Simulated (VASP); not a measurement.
# SiB3W (P1) in VASP: relaxation of cell and atoms with PBE

Aim: the relaxation of cell and atoms of SiB3W with PBE.

Everything below comes from runs of VASP 6.6.1. Logs are shortened: lines on timing, memory, paths and dates and some standing lists are left out, and cuts for length are marked.

## (1) The cell of the first run

The typed cell holds 10 atoms: a = 3.909 Å, b = 4.389 Å, c = 6.825 Å, α = 76.58°, β = 88.26°, γ = 89.48°.

## (2) Relaxation of cell and atoms, PBE

The input, INCAR:

```
PREC     = Accurate       # precision mode
ENCUT    = 500            # plane-wave cutoff, eV
EDIFF    = 1E-7           # SCF threshold, eV
ISMEAR   = 0              # smearing method
SIGMA    = 0.1            # smearing width, eV
LREAL    = False          # projectors in reciprocal space
LASPH    = True           # aspherical terms in the spheres
NELM     = 120            # most SCF steps
ALGO     = Normal         # electronic algorithm
ISIF     = 3              # what is computed and relaxed
LWAVE    = False          # write WAVECAR
LCHARG   = False          # write CHGCAR
GGA      = PE             # functional
IBRION   = 2              # ionic algorithm
NSW      = 100            # ionic steps
EDIFFG   = -0.01          # ionic threshold
GGA_COMPAT= False        
NELMIN   = 4            
KPAR     = 4
```

The input, KPOINTS:

```
Automatic mesh
0
Gamma
  10 10 6
```

The input, POSCAR:

```
SiB3W
1.0
    3.9092615568      0.0000000000      0.0000000000
    0.0397919467      4.3889053680      0.0000000000
    0.2077866231      1.5817088075      6.6362238434
Si B W
2 6 2
Direct
    0.9573725007      0.5386632010      0.4595301406
    0.9716516318      0.1372058225      0.0608882215
    0.2499378285      0.3249223208      0.2624913894
    0.9630748309      0.9461684376      0.7050766191
    0.9676249104      0.5998993241      0.8717584562
    0.9692682647      0.0202865068      0.4312160926
    0.0098402302      0.6312507139      0.1125276647
    0.9629649638      0.3037354115      0.7519276113
    0.4831147603      0.8353136067      0.2762118646
    0.4651500787      0.1625546552      0.5683719400
```

Potentials or basis: VASP PAW PBE potentials, release 64 (Si, B, W_sv).

Command:

```bash
> cat potpaw_PBE.64/Si/POTCAR potpaw_PBE.64/B/POTCAR potpaw_PBE.64/W_sv/POTCAR > POTCAR
> mpirun -np 4 vasp_std > vasp.out
```

OUTCAR:

```text
PREC = Accurate
   ENCUT = 500
   EDIFF = 1E-7
   ISMEAR = 0
   LREAL = False
   LASPH = True
   NELM = 120
   ISIF = 3
   GGA = PE
   IBRION = 2
   NSW = 100
   EDIFFG = -0.01
   NELMIN = 4

 ion  position               nearest neighbor table
   1  0.957  0.539  0.460-   8 2.02   6 2.08   3 2.11   7 2.31   6 2.33   9 2.46  10 2.53   9 2.57
                            10 2.58
   2  0.972  0.137  0.061-   8 2.07   3 2.10   5 2.14   7 2.17   7 2.28   6 2.46   9 2.56   9 2.67

   3  0.250  0.325  0.262-   7 1.77   6 1.88   2 2.10   1 2.11  10 2.23   9 2.31   9 2.45
   4  0.963  0.946  0.705-   8 1.67   5 1.67   6 1.82  10 2.27  10 2.29
   5  0.968  0.600  0.872-   4 1.67   8 1.69   7 1.69   2 2.14
   6  0.969  0.020  0.431-   4 1.82   3 1.88   1 2.08  10 2.30   1 2.33  10 2.33   9 2.44   2 2.46
                             9 2.46
   7  0.010  0.631  0.113-   5 1.69   3 1.77   2 2.17   2 2.28   1 2.31   9 2.47   9 2.57
   8  0.963  0.304  0.752-   4 1.67   5 1.69   1 2.02   2 2.07  10 2.45  10 2.50
   9  0.483  0.835  0.276-   3 2.31   6 2.44   3 2.45   1 2.46   6 2.46   7 2.47   2 2.56   7 2.57
                             1 2.57   2 2.67  10 2.71  10 3.16
  10  0.465  0.163  0.568-   3 2.23   4 2.27   4 2.29   6 2.30   6 2.33   8 2.45   8 2.50   1 2.53
                             1 2.58   9 2.71   9 3.16

  LATTYP: Found a triclinic cell.
 ALAT       =     4.3890857508
 B/A-ratio  =     1.3451606015
 C/A-ratio  =     2.8726896779
 COS(alpha) =     0.0026996603
 COS(beta)  =     0.5649974872
 COS(gamma) =     0.7494086468

  Lattice vectors:

 A1 = (   0.0397919467,   4.3889053680,   0.0000000000)
 A2 = (   3.9490535035,   4.3889053680,   0.0000000000)
 A3 = (  -7.9467258433,   7.1961019285,  -6.6362238434)

Analysis of symmetry for initial positions (statically):
=====================================================================
 Subroutine PRICEL returns:
 Original cell was already a primitive cell.

 Routine SETGRP: Setting up the symmetry group for a
 triclinic supercell.

 Subroutine GETGRP returns: Found  1 space group operations
 (whereof  1 operations were pure point group operations)
 out of a pool of  2 trial point group operations.

The static configuration has the point symmetry C_1 .

Analysis of symmetry for dynamics (positions and initial velocities):
=====================================================================
 Subroutine PRICEL returns:
 Original cell was already a primitive cell.

 Routine SETGRP: Setting up the symmetry group for a
 triclinic supercell.

 Subroutine GETGRP returns: Found  1 space group operations
 (whereof  1 operations were pure point group operations)
 out of a pool of  2 trial point group operations.

The dynamic configuration has the point symmetry C_1 .

 Subroutine INISYM returns: Found  1 space group operations
 (whereof  1 operations are pure point group operations),
 and found     1 'primitive' translations

----------------------------------------------------------------------------------------

                                     Primitive cell

  volume of cell :     113.8602

  direct lattice vectors                    reciprocal lattice vectors
     3.909261557  0.000000000  0.000000000     0.255802787 -0.002319232 -0.007456657
     0.039791947  4.388905368  0.000000000     0.000000000  0.227847246 -0.054306184
     0.207786623  1.581708808  6.636223843     0.000000000  0.000000000  0.150688106

  length of vectors
     3.909261557  4.389085751  6.825279843     0.255921953  0.234229650  0.150688106

  position of ions in fractional coordinates (direct lattice)
     0.957372501  0.538663201  0.459530141
     0.971651632  0.137205823  0.060888222
     0.249937829  0.324922321  0.262491389
     0.963074831  0.946168438  0.705076619
     0.967624910  0.599899324  0.871758456
     0.969268265  0.020286507  0.431216093
     0.009840230  0.631250714  0.112527665
     0.962964964  0.303735412  0.751927611
     0.483114760  0.835313607  0.276211865
     0.465150079  0.162554655  0.568371940

  ion indices of the primitive-cell ions
   primitive index   ion index
                 1           1
                 2           2
                 3           3
                 4           4
                 5           5
                 6           6
                 7           7
                 8           8
                 9           9
                10          10

----------------------------------------------------------------------------------------

 KPOINTS: Automatic mesh

Automatic generation of k-mesh.
 Grid dimensions read from file:
 generate k-points for:   10   10    6

 Generating k-lattice:

  Cartesian coordinates                     Fractional coordinates (reciprocal lattice)
     0.025580279 -0.000231923 -0.000745666     0.100000000 -0.000000000  0.000000000
     0.000000000  0.022784725 -0.005430618     0.000000000  0.100000000  0.000000000
     0.000000000  0.000000000  0.025114684     0.000000000  0.000000000  0.166666667

  Length of vectors
     0.025592195  0.023422965  0.025114684

  Shift w.r.t. Gamma in fractional coordinates (k-lattice)
     0.000000000  0.000000000  0.000000000

 Subroutine IBZKPT returns following result:
 ===========================================

 Found    304 irreducible k-points:

 Following reciprocal coordinates:
            Coordinates               Weight
  0.000000  0.000000  0.000000      1.000000
  0.100000 -0.000000 -0.000000      2.000000
  0.200000 -0.000000 -0.000000      2.000000
  0.300000 -0.000000 -0.000000      2.000000
  0.400000  0.000000  0.000000      2.000000
  0.500000  0.000000 -0.000000      1.000000
[... 16 lines left out ...]
 -0.400000  0.200000  0.000000      2.000000
 -0.300000  0.200000  0.000000      2.000000
 [... further k-points ...]
   k-points           NKPTS =    304   k-points in BZ     NKDIM =    304   number of bands    NBANDS=     33
   number of dos      NEDOS =    301   number of ions     NIONS =     10
   total plane-waves  NPLWV =  48000
   dimension x,y,z NGX =    30 NGY =   32 NGZ =   50
   dimension x,y,z NGXF=    60 NGYF=   64 NGZF=  100
   ions per type =               2   6   2
   NGX,Y,Z   is equivalent  to a cutoff of  12.76, 12.12, 12.18 a.u.
   NGXF,Y,Z  is equivalent  to a cutoff of  25.52, 24.24, 24.36 a.u.
 SYSTEM =  unknown system
   PREC   = accura    normal or accurate (medium, high low for compatibility)
   ISTART =      0    job   : 0-new  1-cont  2-samecut
   ICHARG =      2    charge: 1-file 2-atom 10-const
   ISPIN  =      1    spin polarized calculation?
   LNONCOLLINEAR =      F non collinear calculations
   LSORBIT =      F    spin-orbit coupling
   LASPH  =      T    aspherical Exc in radial PAW
   ENCUT  =  500.0 eV  36.75 Ry    6.06 a.u.   7.13  8.00 12.44*2*pi/ulx,y,z
   NELM   =    120;   NELMIN=  4; NELMDL= -5     # of ELM steps
   EDIFF  = 0.1E-06   stopping-criterion for ELM
   LREAL  =      F    real-space projection
   EDIFFG = -.1E-01   stopping-criterion for IOM
   NSW    =    100    number of steps for IOM
   IBRION =      2    ionic relax: 0-MD 1-quasi-New 2-CG
   NFREE  =      1    steps in history (QN), initial steepest desc. (CG)
   ISIF   =      3    stress and relaxation
   ISYM   =      2    0-nonsym 1-usesym 2-fastsym
   POTIM  = 0.5000    time-step for ionic-motion
   TEBEG  =    0.0;   TEEND  =   0.0 temperature during run
   PSTRESS=    0.0 pullay stress
   NELECT =      54.0000    total number of electrons
   NUPDOWN=      -1.0000    fix difference up-down
   EMIN   =  10.00;   EMAX   =-10.00  energy-range for DOS
   EFERMI =   0.00;   METHOD = LEGACY
   ISMEAR =     0;   SIGMA  =   0.10  broadening in eV -4-tet -1-fermi 0-gaus
   EFERMI_NEDOS =   21; number of points for ismear=-14 and -15
   IALGO  =     38    algorithm
   IMIX   =      4    mixing-type and parameters
     AMIX     =   0.40;   BMIX     =  1.00
     AMIX_MAG =   1.60;   BMIX_MAG =  1.00
  volume/ion in A,a.u.               =      11.39        76.84
  Fermi-wavevector in a.u.,A,eV,Ry     =   1.276680  2.412576 22.176301  1.629912
  Thomas-Fermi vector in A             =   2.409323
   LORBIT       =      0    0 simple, 1 ext, 2 COOP (PROOUT), +10 PAW based schemes
   GGA     = PE    functional components
   LHFCALC =     F    Hartree Fock is set to
   AEXX    =    0.0000 exact exchange contribution
   IVDW    =     0    specifies the selected vdW correction
   LEPSILON=     F    determine dielectric tensor
   LRPA    =     F    only Hartree local field effects (RPA)
 conjugate gradient relaxation of ions
 non-spin polarized calculation
 Gauss-broadening in eV      SIGMA  =   0.10
  energy-cutoff  :      500.00
  volume of cell :      113.86
 maximum number of plane-waves:      2912
 NGX is ok and might be reduce to    30

--------------------------------------- Ionic step        1  -------------------------------------------

 number of electron      54.0000007 magnetization

 Free energy of the ion-electron system (eV)
  ---------------------------------------------------
  ext. energy  EPLUGINS =         0.00000000
  ---------------------------------------------------
  free energy    TOTEN  =       -73.22804529 eV

  energy without entropy =      -73.21902282  energy(sigma->0) =      -73.22353406

------------------------ aborting loop because EDIFF is reached ----------------------------------------

  FORCE on cell =-STRESS in cart. coord.  units (eV):
  Direction    XX          YY          ZZ          XY          YZ          ZX
  --------------------------------------------------------------------------------------
  -------------------------------------------------------------------------------------
  Total        0.0901574      0.3930289     -0.0246608     -0.0091853     -0.0460713      0.0104850
  in kB        1.2686446      5.5304836     -0.3470130     -0.1292498     -0.6482890      0.1475391
  external PRESSURE =       2.1507051 kB  Pullay stress =       0.0000000 kB
[... 113 lines left out ...]
  FREE ENERGIE OF THE ION-ELECTRON SYSTEM (eV)
  ---------------------------------------------------
  free  energy   TOTEN  =       -73.2288894176 eV

  energy  without entropy=      -73.2198233820  energy(sigma->0) =      -73.22435640

[... ionic steps 4 to 9 ...]

--------------------------------------- Ionic step       10  -------------------------------------------

 number of electron      54.0000006 magnetization

------------------------ aborting loop because EDIFF is reached ----------------------------------------
[... 83 lines left out ...]
--------------------------------------- Ionic step       12  -------------------------------------------

 number of electron      54.0000006 magnetization

 Free energy of the ion-electron system (eV)
  ---------------------------------------------------
  ext. energy  EPLUGINS =         0.00000000
  ---------------------------------------------------
  free energy    TOTEN  =       -73.22976542 eV

  energy without entropy =      -73.22054777  energy(sigma->0) =      -73.22515660

 E-fermi :   7.4897     XC(G=0): -11.4627

 val. band max:        7.4871908535   @ k =   0.0000   0.4000  -0.0000
 cond. band min:       7.4934618683   @ k =   0.1000   0.5000   0.1667
 fundamental gap:      0.0062710148
 Fermi energy:         7.4896750461

 k-point     1 :       0.0000    0.0000    0.0000
  band No.  band energies     occupation
      1     -66.6672      2.00000
      2     -66.3754      2.00000
      3     -31.0537      2.00000
      4     -30.9633      2.00000
      5     -30.9352      2.00000
      6     -30.6874      2.00000
[... 853 lines left out ...]
     32      10.2433      0.00000
     33      10.7237      0.00000

 [... further k-points ...]
[... 5 lines left out ...]
  --------------------------------------------------------------------------------------
  -------------------------------------------------------------------------------------
  Total       -0.0088522     -0.0029405     -0.0165492      0.0007037     -0.0147839     -0.0051079
  in kB       -0.1244731     -0.0413478     -0.2327028      0.0098955     -0.2078799     -0.0718231
  external PRESSURE =      -0.1328412 kB  Pullay stress =       0.0000000 kB
[... 25 lines left out ...]
  FREE ENERGIE OF THE ION-ELECTRON SYSTEM (eV)
  ---------------------------------------------------
  free  energy   TOTEN  =       -73.2297654240 eV

  energy  without entropy=      -73.2205477714  energy(sigma->0) =      -73.22515660

 reached required accuracy - stopping structural energy minimisation
```

Wall time 51 min (4 MPI ranks of Oxide Virtual Turin-like, shared host); peak memory 0.89 GiB.

Results:

| Quantity | Value |
| --- | --- |
| Free energy | -73.2298 eV |
| Relaxed volume | 11.39 Å³/atom |
| Relaxed cell | a = 3.906 Å, b = 4.401 Å, c = 6.817 Å, α = 76.57°, β = 88.32°, γ = 89.46° |
| Space group after relaxing (to 0.1 Å) | P1 (No. 1) |
| Energy gained by relaxing | 0.2 meV/atom |
| Ionic steps | 12 |
| Pressure after relaxing | 0.0 GPa |
| Largest force after relaxing | 0.008 eV/Å |
| Band gap on the k mesh | zero (bands 27 and 28 overlap by 0.66 eV) |

Forces on the atoms (eV/Å):
```
Si   0.002  0.001 -0.003
Si  -0.003 -0.002 -0.001
B   -0.001 -0.002  0.003
B   -0.001 -0.003  0.002
B    0.001  0.001  0.000
B   -0.002  0.006 -0.001
B   -0.007  0.004 -0.001
B    0.006  0.000 -0.002
W    0.004 -0.006  0.000
W    0.001  0.001  0.004
```

Step by step:
| step | energy change (eV) | largest force (eV/Å) | pressure (GPa) | volume (Å³) |
| --- | --- | --- | --- | --- |
| 1 | 0.0000 | 0.0900 | 0.22 | 113.86 |
| 2 | -0.0008 | 0.0642 | -0.31 | 114.11 |
| 3 | -0.0008 | 0.0602 | -0.24 | 114.08 |
| 4 | -0.0014 | 0.0326 | 0.03 | 113.92 |
| 5 | -0.0014 | 0.0329 | 0.06 | 113.90 |
| 6 | -0.0015 | 0.0243 | 0.00 | 113.92 |
| 7 | -0.0015 | 0.0306 | -0.01 | 113.93 |
| 8 | -0.0016 | 0.0158 | 0.00 | 113.92 |
| 9 | -0.0016 | 0.0160 | 0.01 | 113.92 |
| 10 | -0.0017 | 0.0112 | 0.00 | 113.93 |
| 11 | -0.0017 | 0.0127 | 0.00 | 113.94 |
| 12 | -0.0017 | 0.0077 | -0.01 | 113.94 |

Final structure:
```xyz
10
Lattice="3.9063 0.0009 -0.0026 0.0408 4.4005 -0.0016 0.2035 1.5836 6.6278" Properties=species:S:1:pos:R:3 pbc="T T T"
Si    3.8576    3.0956    3.0414
Si    3.8147    0.7026    0.3935
B     1.0447    1.8461    1.7340
B     3.9508    5.2848    4.6778
B     3.9721    4.0198    5.7719
B     3.8779    0.7687    2.8566
B     0.0792    2.9563    0.7459
B     3.9247    2.5302    4.9809
W     1.9784    4.1191    1.8304
W     1.9432    1.6113    3.7672
```

Levels at points of the mesh, in eV from the Fermi level:
```
           k point  band 24  band 25  band 26  band 27  band 28  band 29  band 30  band 31
(0.00, 0.00, 0.00)    -2.27    -1.98    -1.53    -0.99     1.09     1.51     2.23     2.39
(0.50, 0.00, 0.00)    -2.46    -1.59    -1.10     0.01     0.27     0.45     1.15     2.90
(0.00, 0.50, 0.00)    -1.64    -1.03    -0.42     0.04     0.68     0.99     1.42     2.33
(0.50, 0.50, 0.00)    -1.51    -1.03    -0.92    -0.65    -0.22     0.34     0.69     1.80
(0.00, 0.00, 0.50)    -1.79    -1.51    -1.22    -0.80     0.98     1.28     1.77     2.30
(0.50, 0.00, 0.50)    -1.64    -1.04    -0.58    -0.10     0.34     1.18     1.83     2.63
(0.00, 0.50, 0.50)    -1.51    -1.09    -0.38    -0.21     1.10     1.16     1.68     1.82
(0.50, 0.50, 0.50)    -1.46    -1.26    -0.73    -0.36    -0.09    -0.01     0.81     1.95
```

Caveat: spin-orbit coupling is left out, which moves the levels of the heavy elements.
